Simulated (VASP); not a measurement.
# MgTl2 in VASP: further runs

The runs below take MgTl2 through single point, with PBE.

Everything below comes from runs of VASP 6.6.1. Logs are shortened: lines on timing, memory, paths and dates and some standing lists are left out, and cuts for length are marked.

### 1 The cell of the first run

The cell holds a sheet with vacuum, 3 atoms: a = 5.553 Å, b = 5.553 Å, c = 23.800 Å, α = 90.00°, β = 90.00°, γ = 120.00°.

The cell was generated, and may not be a known phase.

### 2 Single point, PBE

The input, INCAR:

```
SYSTEM = MgTl2
ALGO = Normal
DIPOL = 0.5 0.5 0.294
EDIFF = 1E-6
ENCUT = 520
GGA = PE
GGA_COMPAT = .False.
IDIPOL = 3
ISIF = 2
ISMEAR = 0
LASPH = .True.
LCHARG = .True.
LDIPOL = .True.
LELF = .True.
LREAL = .False.
LVACPOTAV = .True.
LVHAR = .True.
LWAVE = .False.
NBANDS = 21
NELM = 120
NELMDL = -8
PREC = Accurate
SIGMA = 0.1
```

The input, KPOINTS:

```
k-points
0
Gamma
  3 3 1
  0 0 0
```

The input, POSCAR:

```
MgTl2
1.0
    5.5534148595      0.0000000000      0.0000000000
   -2.7767074298      4.8093983461      0.0000000000
    0.0000000000      0.0000000000     23.8000000000
Mg Tl
1 2
Direct
    0.0000000000      0.0000000000      0.2941176471
    0.3333333333      0.6666666667      0.2941176471
    0.6666666667      0.3333333333      0.2941176471
```

Potentials or basis: VASP PAW PBE potentials, release 64 (Mg, Tl_d).

The run is started by

```sh
> cat potpaw_PBE.64/Mg/POTCAR potpaw_PBE.64/Tl_d/POTCAR > POTCAR
> mpirun -np 1 vasp_std > vasp.out
```

OUTCAR:

```text
SYSTEM = MgTl2
   EDIFF = 1E-6
   ENCUT = 520
   GGA = PE
   ISIF = 2
   ISMEAR = 0
   LASPH = .True.
   LREAL = .False.
   NELM = 120
   NELMDL = -8
   PREC = Accurate

 ion  position               nearest neighbor table
   1  0.000  0.000  0.294-   2 3.21   3 3.21   3 3.21   2 3.21   3 3.21   2 3.21
   2  0.333  0.667  0.294-   3 3.21   3 3.21   1 3.21   1 3.21   1 3.21   3 3.21
   3  0.667  0.333  0.294-   2 3.21   2 3.21   1 3.21   1 3.21   1 3.21   2 3.21

  LATTYP: Found a hexagonal cell.
 ALAT       =     5.5534148595
 C/A-ratio  =     4.2856513699

  Lattice vectors:

 A1 = (   5.5534148595,   0.0000000000,   0.0000000000)
 A2 = (  -2.7767074298,   4.8093983461,   0.0000000000)
 A3 = (   0.0000000000,   0.0000000000,  23.8000000000)

Analysis of symmetry for initial positions (statically):
=====================================================================
 Subroutine PRICEL returns:
 Original cell was already a primitive cell.

 Routine SETGRP: Setting up the symmetry group for a
 hexagonal supercell.

 Subroutine GETGRP returns: Found 24 space group operations
 (whereof 12 operations were pure point group operations)
 out of a pool of 24 trial point group operations.

The static configuration has the point symmetry C_6v.
 The point group associated with its full space group is D_6h.

Analysis of symmetry for dynamics (positions and initial velocities):
=====================================================================
 Subroutine PRICEL returns:
 Original cell was already a primitive cell.

 Routine SETGRP: Setting up the symmetry group for a
 hexagonal supercell.

 Subroutine GETGRP returns: Found 24 space group operations
 (whereof 12 operations were pure point group operations)
 out of a pool of 24 trial point group operations.

The dynamic configuration has the point symmetry C_6v.
 The point group associated with its full space group is D_6h.

 Subroutine INISYM returns: Found 24 space group operations
 (whereof 12 operations are pure point group operations),
 and found     1 'primitive' translations

----------------------------------------------------------------------------------------

                                     Primitive cell

  volume of cell :     635.6643

  direct lattice vectors                    reciprocal lattice vectors
     5.553414860  0.000000000  0.000000000     0.180069385  0.103963108  0.000000000
    -2.776707430  4.809398346  0.000000000     0.000000000  0.207926216  0.000000000
     0.000000000  0.000000000 23.800000000     0.000000000  0.000000000  0.042016807

  length of vectors
     5.553414860  5.553414860 23.800000000     0.207926216  0.207926216  0.042016807

  position of ions in fractional coordinates (direct lattice)
     0.000000000  0.000000000  0.294117647
     0.333333333  0.666666667  0.294117647
     0.666666667  0.333333333  0.294117647

  ion indices of the primitive-cell ions
   primitive index   ion index
                 1           1
                 2           2
                 3           3

----------------------------------------------------------------------------------------

 KPOINTS: k-points

Automatic generation of k-mesh.
 Grid dimensions read from file:
 generate k-points for:    3    3    1

 Generating k-lattice:

  Cartesian coordinates                     Fractional coordinates (reciprocal lattice)
     0.060023128  0.034654369  0.000000000     0.333333333  0.000000000  0.000000000
     0.000000000  0.069308739  0.000000000     0.000000000  0.333333333  0.000000000
     0.000000000  0.000000000  0.042016807     0.000000000  0.000000000  1.000000000

  Length of vectors
     0.069308739  0.069308739  0.042016807

  Shift w.r.t. Gamma in fractional coordinates (k-lattice)
     0.000000000  0.000000000  0.000000000

 Subroutine IBZKPT returns following result:
 ===========================================

 Found      3 irreducible k-points:

 Following reciprocal coordinates:
            Coordinates               Weight
  0.000000  0.000000  0.000000      1.000000
  0.333333  0.000000  0.000000      6.000000
  0.333333  0.333333  0.000000      2.000000
   k-points           NKPTS =      3   k-points in BZ     NKDIM =      3   number of bands    NBANDS=     21
   number of dos      NEDOS =    301   number of ions     NIONS =      3
   total plane-waves  NPLWV = 317520
   dimension x,y,z NGX =    42 NGY =   42 NGZ =  180
   dimension x,y,z NGXF=    84 NGYF=   84 NGZF=  360
   ions per type =               1   2
   NGX,Y,Z   is equivalent  to a cutoff of  12.57, 12.57, 12.57 a.u.
   NGXF,Y,Z  is equivalent  to a cutoff of  25.15, 25.15, 25.15 a.u.
 SYSTEM =  MgTl2
   PREC   = accura    normal or accurate (medium, high low for compatibility)
   ISTART =      0    job   : 0-new  1-cont  2-samecut
   ICHARG =      2    charge: 1-file 2-atom 10-const
   ISPIN  =      1    spin polarized calculation?
   LNONCOLLINEAR =      F non collinear calculations
   LSORBIT =      F    spin-orbit coupling
   LASPH  =      T    aspherical Exc in radial PAW
   ENCUT  =  520.0 eV  38.22 Ry    6.18 a.u.  10.33 10.33 44.25*2*pi/ulx,y,z
   NELM   =    120;   NELMIN=  2; NELMDL= -8     # of ELM steps
   EDIFF  = 0.1E-05   stopping-criterion for ELM
   LREAL  =      F    real-space projection
[... 7 lines left out ...]
   TEBEG  =    0.0;   TEEND  =   0.0 temperature during run
   PSTRESS=    0.0 pullay stress
   NELECT =      28.0000    total number of electrons
   NUPDOWN=      -1.0000    fix difference up-down
   EMIN   =  10.00;   EMAX   =-10.00  energy-range for DOS
   EFERMI =   0.00;   METHOD = LEGACY
   ISMEAR =     0;   SIGMA  =   0.10  broadening in eV -4-tet -1-fermi 0-gaus
   EFERMI_NEDOS =   21; number of points for ismear=-14 and -15
   IALGO  =     38    algorithm
   IMIX   =      4    mixing-type and parameters
     AMIX     =   0.40;   BMIX     =  1.00
     AMIX_MAG =   1.60;   BMIX_MAG =  1.00
  volume/ion in A,a.u.               =     211.89      1429.89
  Fermi-wavevector in a.u.,A,eV,Ry     =   0.578165  1.092573  4.548079  0.334274
  Thomas-Fermi vector in A             =   1.621361
   LORBIT       =      0    0 simple, 1 ext, 2 COOP (PROOUT), +10 PAW based schemes
   GGA     = PE    functional components
   LHFCALC =     F    Hartree Fock is set to
   AEXX    =    0.0000 exact exchange contribution
   IVDW    =     0    specifies the selected vdW correction
   LEPSILON=     F    determine dielectric tensor
   LRPA    =     F    only Hartree local field effects (RPA)
 non-spin polarized calculation
 Gauss-broadening in eV      SIGMA  =   0.10
  energy-cutoff  :      520.00
  volume of cell :      635.66
 maximum number of plane-waves:     17123
 NGX is ok and might be reduce to    42

 dipolmoment           0.000000      0.000000     -0.000001 electrons x Angstroem

 number of electron      28.0000005 magnetization

 dipolmoment           0.000000      0.000000      0.000001 electrons x Angstroem

 Free energy of the ion-electron system (eV)
  ---------------------------------------------------
  ext. energy  EPLUGINS =         0.00000000
  ---------------------------------------------------
  free energy    TOTEN  =        -4.84754799 eV

  energy without entropy =       -4.80988126  energy(sigma->0) =       -4.82871462

 E-fermi :  -2.6320     XC(G=0):  -1.8895

 val. band max:       -3.4129334542   @ k =   0.0000   0.0000   0.0000
 cond. band min:      -2.6319574043   @ k =   0.3333   0.0000   0.0000
 fundamental gap:      0.7809760499
 Fermi energy:        -2.6319859391

 k-point     1 :       0.0000    0.0000    0.0000
  band No.  band energies     occupation
      1     -14.3005      2.00000
      2     -14.1396      2.00000
      3     -14.1396      2.00000
      4     -14.1322      2.00000
      5     -14.1322      2.00000
      6     -13.9702      2.00000
[... 13 lines left out ...]
     20       1.0361      0.00000
     21       1.3184      0.00000

 k-point     2 :       0.3333    0.0000    0.0000
  band No.  band energies     occupation
      1     -14.3255      2.00000
      2     -14.2796      2.00000
      3     -14.2300      2.00000
      4     -14.1510      2.00000
      5     -14.1025      2.00000
      6     -13.9503      2.00000
[... 13 lines left out ...]
     20       1.4773      0.00000
     21       1.7964      0.00000

 k-point     3 :       0.3333    0.3333    0.0000
  band No.  band energies     occupation
      1     -14.4051      2.00000
      2     -14.2465      2.00000
      3     -14.2465      2.00000
      4     -14.1704      2.00000
      5     -14.0272      2.00000
      6     -14.0272      2.00000
[... 13 lines left out ...]
     20       2.4536      0.00000
     21       2.4536      0.00000

------------------------ aborting loop because EDIFF is reached ----------------------------------------

 vacuum level on the upper side and lower side of the slab       (xc-potential included)        -0.137        -0.136

  FORCE on cell =-STRESS in cart. coord.  units (eV):
  Direction    XX          YY          ZZ          XY          YZ          ZX
  --------------------------------------------------------------------------------------
  -------------------------------------------------------------------------------------
  Total       -0.0939280     -0.0939280     -0.0306597      0.0000000      0.0000000      0.0000000
  in kB       -0.2367434     -0.2367434     -0.0772771      0.0000000      0.0000000      0.0000000
  external PRESSURE =      -0.1835880 kB  Pullay stress =       0.0000000 kB

 VOLUME and BASIS-vectors are now :
 -----------------------------------------------------------------------------
  energy-cutoff  :      520.00
  volume of cell :      635.66
      direct lattice vectors                 reciprocal lattice vectors
     5.553414860  0.000000000  0.000000000     0.180069385  0.103963108  0.000000000
    -2.776707430  4.809398346  0.000000000     0.000000000  0.207926216  0.000000000
     0.000000000  0.000000000 23.800000000     0.000000000  0.000000000  0.042016807

 POSITION                                       TOTAL-FORCE (eV/Angst)
 -----------------------------------------------------------------------------------
      0.00000      0.00000      7.00000        -0.000000     -0.000000     -0.000000
     -0.00000      3.20627      7.00000        -0.000000      0.000000      0.000000
      2.77671      1.60313      7.00000         0.000000     -0.000000      0.000000
 -----------------------------------------------------------------------------------
    total drift:                               -0.000000     -0.000000      0.000082

  FREE ENERGIE OF THE ION-ELECTRON SYSTEM (eV)
  ---------------------------------------------------
  free  energy   TOTEN  =        -4.8475479857 eV

  energy  without entropy=       -4.8098812618  energy(sigma->0) =       -4.82871462

 vacuum level on the upper side and lower side of the slab         1.211         1.211
```

Run time: 2.8 min. Hardware: 1 thread of Intel Xeon 8481C, shared host; peak memory 0.61 GiB.

What came out:

```yaml
Free_energy: -4.8475 eV
Band_gap_on_the_k_mesh: zero (bands 14 and 15 overlap by 1.29 eV)
Work_function_of_the_upper_face: 3.84 eV
Work_function_of_the_lower_face: 3.84 eV
```

Levels at points of the mesh, in eV from the Fermi level:
```csv
k point,band 11,band 12,band 13,band 14,band 15,band 16
"(0.00, 0.00, 0.00)",-7.93,-3.14,-0.78,0.23,0.23,0.96
```

Caveat: the k points lie up to 0.44 Å⁻¹ apart, too coarse for converged energies and pressures of a metal; spin-orbit coupling is left out, which moves the levels of the heavy elements.

### 3 Single point, PBE

This run uses another cell than the first one.

The input, INCAR:

```
PREC = Accurate
ENCUT = 520
EDIFF = 1E-6
ISMEAR = 0
SIGMA = 0.1
LREAL = F
LASPH = T
NELM = 120
ALGO = Normal
ISIF = 2
LWAVE = F
LCHARG = T
LDIPOL = T
IDIPOL = 3
DIPOL = 0.5 0.5 0.500
GGA = PE
LELF = T
LVHAR = T
LVACPOTAV = T
NBANDS = 21
GGA_COMPAT = F
NELMDL = -8
```

The input, KPOINTS:

```
regular mesh
0
Gamma
  3 3 1
```

The input, POSCAR:

```
MgTl2
1.0
    6.3538300000      0.0000000000      0.0000000000
   -3.1769150000      5.5025780000      0.0000000000
    0.0000000000      0.0000000000     14.0000000000
Mg Tl
1 2
Direct
    0.0000000000      0.0000000000      0.5000000000
    0.3333333300      0.6666666700      0.5000000000
    0.6666666700      0.3333333300      0.5000000000
```

Potentials or basis: VASP PAW PBE potentials, release 64 (Mg, Tl_d).

The run is started by

```sh
> cat potpaw_PBE.64/Mg/POTCAR potpaw_PBE.64/Tl_d/POTCAR > POTCAR
> mpirun -np 1 vasp_std > vasp.out
```

OUTCAR:

```text
PREC = Accurate
   ENCUT = 520
   EDIFF = 1E-6
   ISMEAR = 0
   LREAL = F
   LASPH = T
   NELM = 120
   ISIF = 2
   GGA = PE
   NELMDL = -8

 ion  position               nearest neighbor table
   1  0.000  0.000  0.500-   2 3.67   3 3.67   3 3.67   2 3.67   3 3.67   2 3.67
   2  0.333  0.667  0.500-   3 3.67   1 3.67   3 3.67   1 3.67   1 3.67   3 3.67
   3  0.667  0.333  0.500-   2 3.67   1 3.67   2 3.67   1 3.67   1 3.67   2 3.67

  LATTYP: Found a hexagonal cell.
 ALAT       =     6.3538300000
 C/A-ratio  =     2.2033954324

[... 247 lines left out ...]
  Direction    XX          YY          ZZ          XY          YZ          ZX
  --------------------------------------------------------------------------------------
  -------------------------------------------------------------------------------------
  Total       -3.4899817     -3.4899815     -0.0275310      0.0000000      0.0000000     -0.0000000
  in kB      -11.4236239    -11.4236231     -0.0901160      0.0000000      0.0000000     -0.0000000
  external PRESSURE =      -7.6457877 kB  Pullay stress =       0.0000000 kB

 VOLUME and BASIS-vectors are now :
 -----------------------------------------------------------------------------
  energy-cutoff  :      520.00
  volume of cell :      489.47
      direct lattice vectors                 reciprocal lattice vectors
     6.353830000  0.000000000  0.000000000     0.157385388  0.090866499  0.000000000
    -3.176915000  5.502578000  0.000000000     0.000000000  0.181732999  0.000000000
     0.000000000  0.000000000 14.000000000     0.000000000  0.000000000  0.071428571

 POSITION                                       TOTAL-FORCE (eV/Angst)
 -----------------------------------------------------------------------------------
      0.00000      0.00000      7.00000        -0.000000      0.000000      0.000000
     -0.00000      3.66839      7.00000         0.000000      0.000000      0.000000
      3.17692      1.83419      7.00000        -0.000000     -0.000000      0.000000
 -----------------------------------------------------------------------------------
    total drift:                                0.000000      0.000000      0.000000

  FREE ENERGIE OF THE ION-ELECTRON SYSTEM (eV)
  ---------------------------------------------------
  free  energy   TOTEN  =        -4.2070853836 eV

  energy  without entropy=       -4.1687413590  energy(sigma->0) =       -4.18791337

 vacuum level on the upper side and lower side of the slab         1.552         1.552
```

It took 69 s on 1 thread of Intel Xeon 8481C, shared host; peak memory 0.52 GiB.

What came out:

```yaml
Free_energy: -4.2071 eV
Band_gap_on_the_k_mesh: zero (bands 14 and 15 overlap by 0.92 eV)
```

Caveat: the k points lie up to 0.38 Å⁻¹ apart, too coarse for converged energies and pressures of a metal; spin-orbit coupling is left out, which moves the levels of the heavy elements.

The gap in the log of VASP goes by the Fermi energy; the results here count the filled bands.